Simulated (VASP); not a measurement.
# Mn (Im-3m) in VASP: notebook

Mn is run at these levels: PBE; tasks: single point.

Everything below comes from runs of VASP 6.6.1. Logs are shortened: lines on timing, memory, paths and dates and some standing lists are left out, and cuts for length are marked.

## (1) The cell of the first run

The structure is cubic, space group Im-3m (No. 229). The conventional cell has a = 2.796 Å, b = 2.796 Å, c = 2.796 Å, α = 90.00°, β = 90.00°, γ = 90.00°. Within 3.2 Å of Mn (site symmetry m-3m) lie 14 Mn at 2.42 to 2.80 Å.

This isn't the form of Mn at room conditions, which is a 58-atom cubic cell.

## (2) Single point, PBE, collinear spin, antiferromagnetic start

INCAR reads:

```
SYSTEM = Mn
PREC = Accurate
ENCUT = 520
EDIFF = 1E-6
ISMEAR = 0
SIGMA = 0.05
LREAL = .False.
LASPH = .True.
NELM = 150
ALGO = Normal
ISIF = 2
LWAVE = .False.
LCHARG = .True.
ISPIN = 2
MAGMOM = 3.5 -3.5
LORBIT = 11
LMAXMIX = 4
GGA = PE
LELF = .True.
LVHAR = .True.
NBANDS = 24
```

KPOINTS reads:

```
Automatic mesh
0
Gamma
  20 20 10
  0 0 0
```

POSCAR reads:

```
Mn
1.0
    0.0000000000      2.7964884608      0.0000000000
    2.7964884608      0.0000000000      0.0000000000
    2.7964884608      2.7964884608     -2.7964884608
Mn
2
Direct
    0.0000000000      0.0000000000      0.0000000000
    0.0000000000      0.0000000000      0.5000000000
```

Potentials or basis: VASP PAW PBE potentials, release 64 (Mn_pv).

Launch:

```sh
$ cat potpaw_PBE.64/Mn_pv/POTCAR > POTCAR
$ mpirun -np 1 vasp_std > vasp.out
```

OUTCAR:

```text
SYSTEM = Mn
   PREC = Accurate
   ENCUT = 520
   EDIFF = 1E-6
   ISMEAR = 0
   LREAL = .False.
   LASPH = .True.
   NELM = 150
   ISIF = 2
   ISPIN = 2
   LORBIT = 11
   GGA = PE

 ion  position               nearest neighbor table
   1  0.000  0.000  0.000-   2 2.42   2 2.42   2 2.42   2 2.42   2 2.42   2 2.42   2 2.42   2 2.42

   2  0.000  0.000  0.500-   1 2.42   1 2.42   1 2.42   1 2.42   1 2.42   1 2.42   1 2.42   1 2.42

  LATTYP: Found a simple cubic cell.
 ALAT       =     2.7964884608

  Lattice vectors:

 A1 = (   0.0000000000,   2.7964884608,   0.0000000000)
 A2 = (   2.7964884608,   0.0000000000,   0.0000000000)
 A3 = (   0.0000000000,   0.0000000000,  -2.7964884608)

Analysis of symmetry for initial positions (statically):
=====================================================================
 Subroutine PRICEL returns following result:

  LATTYP: Found a body centered cubic cell.
 ALAT       =     2.7964884608
[... 12 lines left out ...]
 Subroutine GETGRP returns: Found 48 space group operations
 (whereof 48 operations were pure point group operations)
 out of a pool of 48 trial point group operations.

The static configuration has the point symmetry O_h .

Analysis of symmetry for dynamics (positions and initial velocities):
=====================================================================
 Subroutine PRICEL returns following result:

  LATTYP: Found a body centered cubic cell.
 ALAT       =     2.7964884608
[... 12 lines left out ...]
 Subroutine GETGRP returns: Found 48 space group operations
 (whereof 48 operations were pure point group operations)
 out of a pool of 48 trial point group operations.

The dynamic configuration has the point symmetry O_h .

Analysis of structural, dynamic, and magnetic symmetry:
=====================================================================
 Subroutine PRICEL returns following result:

  LATTYP: Found a body centered cubic cell.
 ALAT       =     2.7964884608
[... 12 lines left out ...]
 Subroutine GETGRP returns: Found 48 space group operations
 (whereof 48 operations were pure point group operations)
 out of a pool of 48 trial point group operations.

The overall configuration has the point symmetry O_h .

 Subroutine INISYM returns: Found 48 space group operations
 (whereof 48 operations are pure point group operations),
 and found     2 'primitive' translations

----------------------------------------------------------------------------------------

                                     Primitive cell

  volume of cell :      10.9348

  direct lattice vectors                    reciprocal lattice vectors
    -1.398244230 -1.398244230 -1.398244230    -0.357591320  0.000000000 -0.357591320
    -1.398244230  1.398244230  1.398244230    -0.357591320  0.357591320 -0.000000000
[... 111 lines left out ...]
   IVDW    =     0    specifies the selected vdW correction
   LEPSILON=     F    determine dielectric tensor
   LRPA    =     F    only Hartree local field effects (RPA)
 spin polarized calculation
 Gauss-broadening in eV      SIGMA  =   0.05
  energy-cutoff  :      520.00
  volume of cell :       21.87
 maximum number of plane-waves:       624
 NGX is ok and might be reduce to    24

 number of electron      26.0000011 magnetization      -0.0000000

 number of electron      26.0000011 magnetization       0.0000000

 Free energy of the ion-electron system (eV)
  ---------------------------------------------------
  ext. energy  EPLUGINS =         0.00000000
  ---------------------------------------------------
  free energy    TOTEN  =       -17.67657542 eV

  energy without entropy =      -17.67080965  energy(sigma->0) =      -17.67369253

 E-fermi :  10.5920     XC(G=0): -13.9205

 val. band max:       10.5881670729   @ k =   0.0000   0.0000   0.3000
 cond. band min:      10.5921001707   @ k =   0.2000   0.1000  -0.0000
 fundamental gap:      0.0039330978
 Fermi energy:        10.5919810391

 spin component 1

 k-point     1 :       0.0000    0.0000    0.0000
  band No.  band energies     occupation
      1     -37.9345      1.00000
      2     -37.9345      1.00000
      3     -37.9345      1.00000
      4     -37.4319      1.00000
      5     -37.4319      1.00000
      6     -37.4319      1.00000
[... 637 lines left out ...]
     23      30.9025      0.00000
     24      33.4088      0.00000

 [... further k-points ...]

 spin component 2

 k-point     1 :       0.0000    0.0000    0.0000
  band No.  band energies     occupation
      1     -37.9345      1.00000
      2     -37.9345      1.00000
      3     -37.9345      1.00000
      4     -37.4319      1.00000
      5     -37.4319      1.00000
      6     -37.4319      1.00000
[... 637 lines left out ...]
     23      30.9025      0.00000
     24      33.4088      0.00000

 [... further k-points ...]

------------------------ aborting loop because EDIFF is reached ----------------------------------------

  FORCE on cell =-STRESS in cart. coord.  units (eV):
  Direction    XX          YY          ZZ          XY          YZ          ZX
  --------------------------------------------------------------------------------------
  -------------------------------------------------------------------------------------
  Total       -0.5595991     -0.5595991     -0.5595991     -0.0000000     -0.0000000      0.0000000
  in kB      -40.9966590    -40.9966590    -40.9966590     -0.0000000     -0.0000000      0.0000000
  external PRESSURE =     -40.9966590 kB  Pullay stress =       0.0000000 kB

 VOLUME and BASIS-vectors are now :
 -----------------------------------------------------------------------------
  energy-cutoff  :      520.00
  volume of cell :       21.87
      direct lattice vectors                 reciprocal lattice vectors
     0.000000000  2.796488461  0.000000000     0.000000000  0.357591320  0.357591320
     2.796488461  0.000000000  0.000000000     0.357591320  0.000000000  0.357591320
     2.796488461  2.796488461 -2.796488461     0.000000000  0.000000000 -0.357591320

 POSITION                                       TOTAL-FORCE (eV/Angst)
 -----------------------------------------------------------------------------------
      0.00000      0.00000      0.00000        -0.000000      0.000000      0.000000
      1.39824      1.39824     -1.39824         0.000000     -0.000000     -0.000000
 -----------------------------------------------------------------------------------
    total drift:                                0.000000      0.000000     -0.000000

  FREE ENERGIE OF THE ION-ELECTRON SYSTEM (eV)
  ---------------------------------------------------
  free  energy   TOTEN  =       -17.6765754210 eV

  energy  without entropy=      -17.6708096478  energy(sigma->0) =      -17.67369253

 total charge

# of ion       s       p       d       tot
------------------------------------------
    1        0.411   6.399   5.127  11.937
    2        0.411   6.399   5.127  11.937
--------------------------------------------------
tot          0.821  12.799  10.255  23.875

 magnetization (x)

# of ion       s       p       d       tot
------------------------------------------
    1       -0.000  -0.000  -0.001  -0.001
    2        0.000   0.000   0.001   0.001
--------------------------------------------------
tot          0.000   0.000   0.000   0.000
```

Run time: 11 min. Hardware: 1 thread of Intel Xeon 8259CL, shared host; peak memory 0.26 GiB.

Results:

```yaml
Free_energy: -17.6766 eV
Pressure: -4.1 GPa
Band_gap_on_the_k_mesh: zero (filled and empty bands overlap)
Net_moment: 0.00 μB per cell
Valence_electrons_inside_the_program's_atomic_spheres: Mn 11.94
```

Caveat: the cell stands under tension.

## (3) Single point, PBE

This run uses another cell than the first one: it holds 1 atom, not 2.

INCAR reads:

```
  ALGO = Normal
  EDIFF = 1E-7
  ENCUT = 520
  GGA = PE
  ISIF = 2
  ISMEAR = 0
  LASPH = True
  LCHARG = False
  LREAL = False
  LWAVE = False
  NBANDS = 12
  NELM = 100
  PREC = Accurate
  SIGMA = 0.05
```

KPOINTS reads:

```
k-points
0
Gamma
  20 20 20
```

POSCAR reads:

```
Mn
1.0
   -1.3982442304      1.3982442304      1.3982442304
    1.3982442304     -1.3982442304      1.3982442304
    1.3982442304      1.3982442304     -1.3982442304
Mn
1
Direct
    0.0000000000      0.0000000000      0.0000000000
```

Potentials or basis: VASP PAW PBE potentials, release 64 (Mn_pv).

Launch:

```sh
$ cat potpaw_PBE.64/Mn_pv/POTCAR > POTCAR
$ mpirun -np 1 vasp_std > vasp.out
```

OUTCAR:

```text
EDIFF = 1E-7
   ENCUT = 520
   GGA = PE
   ISIF = 2
   ISMEAR = 0
   LASPH = True
   LREAL = False
   NELM = 100
   PREC = Accurate

 ion  position               nearest neighbor table
   1  0.000  0.000  0.000-

  LATTYP: Found a body centered cubic cell.
 ALAT       =     2.7964884608

  Lattice vectors:

 A1 = (  -1.3982442304,   1.3982442304,   1.3982442304)
 A2 = (   1.3982442304,  -1.3982442304,   1.3982442304)
 A3 = (   1.3982442304,   1.3982442304,  -1.3982442304)

Analysis of symmetry for initial positions (statically):
=====================================================================
 Subroutine PRICEL returns:
 Original cell was already a primitive cell.

 Routine SETGRP: Setting up the symmetry group for a
 body centered cubic supercell.

 Subroutine GETGRP returns: Found 48 space group operations
 (whereof 48 operations were pure point group operations)
 out of a pool of 48 trial point group operations.

The static configuration has the point symmetry O_h .

[... 166 lines left out ...]
  band No.  band energies     occupation
      1     -37.4317      2.00000
      2     -37.4317      2.00000
      3     -37.4317      2.00000
      4       2.0231      2.00000
      5       9.0217      2.00000
      6       9.0217      2.00000
      7       9.0217      2.00000
      8      10.9128      0.00000
      9      10.9128      0.00000
     10      34.1773      0.00000
     11      34.1773      0.00000
     12      34.1773      0.00000
[... 331 lines left out ...]
 k-point    24 :       0.2500    0.1000   -0.0000
  band No.  band energies     occupation
      1     -37.9164      2.00000
      2     -37.5907      2.00000
      3     -37.4581      2.00000
      4       5.3298      2.00000
      5       8.0693      2.00000
      6       8.5651      2.00000
      7      10.5734      1.40523
      8      11.1564      0.00000
      9      11.5051      0.00000
     10      25.4086      0.00000
     11      29.1645      0.00000
     12      33.4088      0.00000

 [... further k-points ...]

------------------------ aborting loop because EDIFF is reached ----------------------------------------

  FORCE on cell =-STRESS in cart. coord.  units (eV):
  Direction    XX          YY          ZZ          XY          YZ          ZX
  --------------------------------------------------------------------------------------
  -------------------------------------------------------------------------------------
  Total       -0.2852850     -0.2852850     -0.2852850     -0.0000000     -0.0000000     -0.0000000
  in kB      -41.8003959    -41.8003959    -41.8003959     -0.0000000     -0.0000000     -0.0000000
  external PRESSURE =     -41.8003959 kB  Pullay stress =       0.0000000 kB

 VOLUME and BASIS-vectors are now :
 -----------------------------------------------------------------------------
  energy-cutoff  :      520.00
  volume of cell :       10.93
      direct lattice vectors                 reciprocal lattice vectors
    -1.398244230  1.398244230  1.398244230     0.000000000  0.357591320  0.357591320
     1.398244230 -1.398244230  1.398244230     0.357591320  0.000000000  0.357591320
     1.398244230  1.398244230 -1.398244230     0.357591320  0.357591320  0.000000000

 POSITION                                       TOTAL-FORCE (eV/Angst)
 -----------------------------------------------------------------------------------
      0.00000      0.00000      0.00000        -0.000000     -0.000000      0.000000
 -----------------------------------------------------------------------------------
    total drift:                                0.000000     -0.000000      0.000000

  FREE ENERGIE OF THE ION-ELECTRON SYSTEM (eV)
  ---------------------------------------------------
  free  energy   TOTEN  =        -8.8382834317 eV

  energy  without entropy=       -8.8354008267  energy(sigma->0) =       -8.83684213
```

OSZICAR:

```text
N       E                     dE             d eps       ncg     rms          rms(c)
DAV:   1     0.785057115323E+02    0.78506E+02   -0.77981E+03  6272   0.139E+03
DAV:   2    -0.916167638793E+01   -0.87667E+02   -0.84225E+02  6272   0.315E+02
DAV:   3    -0.105270915404E+02   -0.13654E+01   -0.13609E+01  6648   0.461E+01
DAV:   4    -0.105353615997E+02   -0.82701E-02   -0.82698E-02  6684   0.349E+00
DAV:   5    -0.105354703681E+02   -0.10877E-03   -0.10877E-03  6592   0.398E-01    0.132E+01
DAV:   6    -0.889585185244E+01    0.16396E+01   -0.46671E+00  6272   0.428E+01    0.188E+00
DAV:   7    -0.884965226369E+01    0.46200E-01   -0.16481E-01  6400   0.750E+00    0.921E-01
DAV:   8    -0.883876467153E+01    0.10888E-01   -0.49607E-03  6712   0.118E+00    0.237E-01
DAV:   9    -0.883829403780E+01    0.47063E-03   -0.15828E-03  6296   0.740E-01    0.290E-02
DAV:  10    -0.883828704428E+01    0.69935E-05   -0.15786E-05  6600   0.531E-02    0.676E-03
DAV:  11    -0.883828291414E+01    0.41301E-05   -0.22199E-07  6656   0.600E-03    0.733E-04
DAV:  12    -0.883828339360E+01   -0.47946E-06   -0.16331E-08  3440   0.194E-03    0.265E-04
DAV:  13    -0.883828343173E+01   -0.38127E-07   -0.10575E-09  3116   0.425E-04
   1 F= -.88382834E+01 E0= -.88368421E+01  d E =-.288261E-02
```

stdout:

```text
POSCAR found type information on POSCAR Mn
 POSCAR found :  1 types and       1 ions
 scaLAPACK will be used
 LDA part: xc-table for (Slater+PW92), standard interpolation
 POSCAR, INCAR and KPOINTS ok, starting setup
 FFT: planning ... GRIDC
 FFT: planning ... GRID_SOFT
 FFT: planning ... GRID
 WAVECAR not read
 entering main loop
```

Wall time 14 s (1 thread of AMD EPYC 9R45 (Zen 5), shared host); peak memory 0.11 GiB.

Results:

| Property | Result |
| --- | --- |
| Free energy | -8.8383 eV |
| Pressure | -4.2 GPa |
| Band gap on the k mesh | zero (an odd number of electrons rules out a gap without spin polarisation) |

Levels at points of the mesh, in eV from the Fermi level:
```tsv
k point	band 4	band 5	band 6	band 7	band 8	band 9
(0.00, 0.00, 0.00)	-8.57	-1.57	-1.57	-1.57	0.32	0.32
(0.50, 0.00, 0.00)	-4.87	-2.99	0.31	0.61	0.63	1.86
(0.50, 0.50, 0.50)	-4.69	-4.69	1.51	1.51	1.51	10.46
```

Caveat: the cell stands under tension; the run has no spin polarisation. Spin polarisation is off, so any magnetic state and its effect on volume and gap are missing.
